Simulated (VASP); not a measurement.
A run of VASP 6.6.1 is set up as follows.

Contents of INCAR:

```
SYSTEM = CdSe
ALGO = Normal
EDIFF = 1E-6
ENCUT = 500
GGA = PE
GGA_COMPAT = .FALSE.
ISIF = 2
ISMEAR = 0
LASPH = .TRUE.
LCHARG = .TRUE.
LELF = .TRUE.
LREAL = .FALSE.
LVHAR = .TRUE.
LWAVE = .FALSE.
NBANDS = 66
NELM = 120
PREC = Accurate
SIGMA = 0.1
```

KPOINTS

```
k-points
0
G
  4 4 4
  0 0 0
```

Contents of POSCAR:

```
CdSe
1.0
    7.6246867215      0.0000000000      0.0000000000
    0.0000000000      7.6246867215      0.0000000000
    0.0000000000      0.0000000000      7.6246867215
Cd Se
6 6
Direct
    0.5000000000      0.0000000000      0.7500000000
    0.7500000000      0.5000000000      0.0000000000
    0.0000000000      0.7500000000      0.5000000000
    0.5000000000      0.0000000000      0.2500000000
    0.2500000000      0.5000000000      0.0000000000
    0.0000000000      0.2500000000      0.5000000000
    0.0000000000      0.5000000000      0.7500000000
    0.7500000000      0.0000000000      0.5000000000
    0.5000000000      0.7500000000      0.0000000000
    0.0000000000      0.5000000000      0.2500000000
    0.2500000000      0.0000000000      0.5000000000
    0.5000000000      0.2500000000      0.0000000000
```

Potentials or basis: VASP PAW PBE potentials, release 64 (Cd, Se).

Run with:

```sh
$ cat potpaw_PBE.64/Cd/POTCAR potpaw_PBE.64/Se/POTCAR > POTCAR
$ mpirun -np 1 vasp_std > vasp.out
```

Question: Predict the pressure.

Answer: 0.1 GPa.

Question: What does it give for the band gap on the k mesh?

Answer: 0.64 eV.

Caveat: semilocal functionals underestimate gaps, and a narrow one can read as zero.

The PBE single point behind this (12 atoms in its input) took 5.3 min of wall time on one MPI rank of virtual AMD Turin. The host was shared, so the time is rough.
